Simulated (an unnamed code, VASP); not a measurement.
# Al4BSbP2: VASP beside the unnamed code

File INCAR:

```
PREC     = Accurate       # precision mode
ENCUT    = 600            # plane-wave cutoff, eV
EDIFF    = 1E-7           # SCF threshold, eV
ISMEAR   = 0              # smearing method
SIGMA    = 0.1            # smearing width, eV
LREAL    = False          # projectors in reciprocal space
LASPH    = True           # aspherical terms in the spheres
NELM     = 60             # most SCF steps
ALGO     = Normal         # electronic algorithm
ISIF     = 3              # what is computed and relaxed
LWAVE    = False          # write WAVECAR
LCHARG   = False          # write CHGCAR
GGA      = PE             # functional
IBRION   = 2              # ionic algorithm
NSW      = 100            # ionic steps
EDIFFG   = -0.01          # ionic threshold
```

The input KPOINTS:

```
Automatic mesh
0
Gamma
  6 6 6
```

File POSCAR:

```
Al4BSbP2
1.0
    0.0000000000      3.8537157268      5.8737595871
    3.6914701656      0.0000000000      5.8737595871
    3.6914701656      3.8537157268      0.0000000000
Al B Sb P
4 1 1 2
Direct
    0.1700276379      0.5762329255      0.4237670745
    0.8342654273      0.4304333020      0.1657345727
    0.5762329255      0.1700276379      0.8299723621
    0.4304333020      0.8342654273      0.5695666980
    0.4972178389      0.4972178389      0.5027821611
    0.9942676981      0.9942676981      0.0057323019
    0.7488966325      0.7488966325      0.7511033675
    0.2488966325      0.2488966325      0.2511033675
```

Input for the unnamed code:

```yaml
crystal:
  lattice:
    - [0.0, 3.8537157268, 5.8737595871]
    - [3.6914701656, 0.0, 5.8737595871]
    - [3.6914701656, 3.8537157268, 0.0]
  atoms:
    - { symbol: Al, position: [0.1700276379, 0.5762329255, 0.4237670745] }
    - { symbol: Al, position: [0.8342654273, 0.430433302, 0.1657345727] }
    - { symbol: Al, position: [0.5762329255, 0.1700276379, 0.8299723621] }
    - { symbol: Al, position: [0.430433302, 0.8342654273, 0.569566698] }
    - { symbol: B, position: [0.4972178389, 0.4972178389, 0.5027821611] }
    - { symbol: Sb, position: [0.9942676981, 0.9942676981, 0.0057323019] }
    - { symbol: P, position: [0.7488966325, 0.7488966325, 0.7511033675] }
    - { symbol: P, position: [0.2488966325, 0.2488966325, 0.2511033675] }
basis:
  ecutwfc: 420
kpoints:
  mp_grid: { grid: [6, 6, 6] }
hamiltonian:
  xc: pbe
scf:
  occupations: { method: gaussian, width: 0.1 }
output:
  forces: true
  stress: true
  eigenvalues: true
relax:
  adjacent_minimum: "off"
  f_tol: 0.01
  max_steps: 80
  cell: { stress_tol: 0.05 }
```

Change from the starting cell: the structure that the rattled cell fell into.

Alike in both runs: task relaxation of cell and atoms; functional PBE; k mesh 6 × 6 × 6; occupations gaussian, width 0.1 eV; no spin polarisation.

|  | VASP | unnamed code |
| --- | --- | --- |
| version | VASP 6.6.1 | unnamed code |
| potentials or method | VASP PAW PBE potentials, release 64 (Al, B, Sb, P) | scalar-relativistic, plane waves, PAW |
| plane-wave cutoff (eV) | 600 | 420 |
| valence electrons in the cell | 30 | 40 |

|  | VASP | unnamed code | unnamed code less VASP |
| --- | --- | --- | --- |
| gap on the k mesh at the Fermi level, each at its own relaxed structure (eV) | none | none | - |
| relaxed volume (Å³/atom) | 20.85 | 20.86 | +0.007 |
| relaxed length of the cell vector where the two differ most in proportion (Å) | 7.000 | 7.002 | +0.0011 |

A gap of «none» marks a metal or a gap that the smearing closes. VASP's potentials hold 30 valence electrons a cell and the unnamed code's 40, so a difference there can come from the potentials and not from the codes.

Neither program's run includes spin-orbit coupling.

Run times:

|  | VASP | unnamed code |
| --- | --- | --- |
| wall time | not given | 77 s |
| run on | 1 core | 1 thread |
| processor | Intel Xeon 8259CL | Intel Xeon 6975P-C (Granite Rapids) |
| launch command | `mpirun -np 1 vasp_std > vasp.out` | `dft run input.yaml --threads 1 --pin off --max-ram 2560MiB --backend cpu --events-out ev --progress --plain --runs-dir out` |

Each time is that of a single run on a shared host, so it is rough. The unnamed code's time covers its whole relaxation, of 6 steps. The unnamed code was a development build.
